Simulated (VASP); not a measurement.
Crystal: YN.

```xyz
2
Lattice="0.0000 2.6480 2.6480 2.6480 0.0000 2.6480 2.6480 2.6480 0.0000" Properties=species:S:1:pos:R:3 pbc="T T T"
Y     0.0000    0.0000    0.0000
N     1.3240    1.3240    1.3240
```

Base run:

| Property | Result |
| --- | --- |
| Program | VASP 6.6.1 |
| Functional | PBE |
| Potentials or basis | VASP PAW PBE potentials, release 64 (Y_sv, N) |
| Cutoff | 600 eV |
| k mesh | 9 × 9 × 9 |
| Occupations | gaussian, width 0.02 eV |
| Spin | no spin polarisation |

Its results: band gap on the k mesh 2.08 eV (least direct gap 2.32 eV); pressure -1.3 GPa.

**Question.** The run is repeated on the same cell with these changes: k mesh from 9 × 9 × 9 to 5 × 5 × 5; occupations from gaussian, width 0.02 eV to fermi-dirac, width 0.03 eV. What comes out?

**Answer.** Band gap on the k mesh 2.22 eV (least direct gap 2.48 eV); pressure -1.3 GPa.

Caveats: an odd mesh through Γ misses points on the zone boundary, where band edges can lie.

Run times: of two timed runs behind this (PBE single point; inputs of 2 atoms), the shorter took 16 s of wall time and the longer 17 s, on one MPI rank of Intel Xeon Platinum 8375C (Ice Lake) or Intel Xeon Platinum 8559C (Emerald Rapids). The hosts were shared with other jobs, which can slow a run.
